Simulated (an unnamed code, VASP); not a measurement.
**One calculation of Te3Se, two programs**

Contents of POSCAR:

```
Te3Se
1.0
    4.7170021543      0.0000000000      0.0000000000
    0.0000000000      4.7170021543      0.0000000000
    0.0000000000      0.0000000000      4.7170021543
Te Se
3 1
Direct
    0.0000000000      0.5000000000      0.5000000000
    0.5000000000      0.0000000000      0.5000000000
    0.5000000000      0.5000000000      0.0000000000
    0.0000000000      0.0000000000      0.0000000000
```

File INCAR.step1:

```
PREC = Accurate ; ENCUT = 550
ISMEAR = 0 ; SIGMA = 0.1
LREAL = F ; LASPH = T
NELM = 120 ; GGA = PE
ALGO = Normal ; EDIFF = 1E-5
LWAVE = T ; LCHARG = F
GGA_COMPAT = F ; IBRION = 2
ISIF = 3 ; EDIFFG = -0.005
NELMIN = 4 ; NSW = 100
```

File INCAR.step2:

```
PREC = Accurate ; ENCUT = 550
EDIFF = 1E-7 ; ISMEAR = 0
SIGMA = 0.1 ; LREAL = F
LASPH = T ; NELM = 120
ALGO = Normal ; ISIF = 3
LWAVE = F ; LCHARG = F
METAGGA = R2SCAN ; LMIXTAU = T
IBRION = 2 ; NSW = 100
EDIFFG = -0.01 ; ISTART = 1
GGA_COMPAT = F ; NELMIN = 4
```

Contents of KPOINTS:

```
Automatic mesh
0
Gamma
  10 10 10
```

Input for the unnamed code:

```yaml
crystal:
  lattice:
    - [4.7170021543, 0.0, 0.0]
    - [0.0, 4.7170021543, 0.0]
    - [0.0, 0.0, 4.7170021543]
  atoms:
    - { symbol: Te, position: [0.0, 0.5, 0.5] }
    - { symbol: Te, position: [0.5, 0.0, 0.5] }
    - { symbol: Te, position: [0.5, 0.5, 0.0] }
    - { symbol: Se, position: [0.0, 0.0, 0.0] }
basis:
  ecutwfc: 500
kpoints:
  mp_grid: { grid: [10, 10, 10] }
hamiltonian:
  xc: r2scan
scf:
  occupations: { method: gaussian, width: 0.1 }
output:
  forces: true
  stress: true
  eigenvalues: true
relax:
  adjacent_minimum: "off"
  f_tol: 0.01
  max_steps: 80
  cell: { stress_tol: 0.05 }
```

Alike in both runs: task relaxation of cell and atoms; functional r2SCAN; k mesh 10 × 10 × 10; occupations gaussian, width 0.1 eV; no spin polarisation.

```csv
,VASP,unnamed code
version,VASP 6.6.1,unnamed code
potentials or method,"VASP PAW PBE potentials, release 64 (Te, Se)","scalar-relativistic, plane waves, PAW"
plane-wave cutoff (eV),550,500
valence electrons in the cell,24,64
```

|  | VASP | unnamed code | unnamed code less VASP |
| --- | --- | --- | --- |
| gap on the k mesh at the Fermi level, each at its own relaxed structure (eV) | none | none | - |
| relaxed volume (Å³/atom) | 26.17 | 26.24 | +0.067 |
| relaxed length of the cell vector where the two differ most in proportion (Å) | 4.713 | 4.717 | +0.0040 |

VASP's potentials were made for PBE, not for r2SCAN. A gap of «none» marks a metal or a gap that the smearing closes. VASP's potentials hold 24 valence electrons a cell and the unnamed code's 64, so a difference there can come from the potentials and not from the codes.

Neither program's run includes spin-orbit coupling.

Time and hardware:

- unnamed code: 66 s of wall time on 1 thread of an Arm Neoverse V1, started by `dft run input.yaml --threads 1 --pin off --max-ram 2560MiB --backend cpu --events-out ev --progress --plain --runs-dir out`.

Each time is that of a single run on a shared host, so it is rough. The unnamed code's time covers its whole relaxation, of 2 steps. The unnamed code was a development build. These times show the scale of the cost.
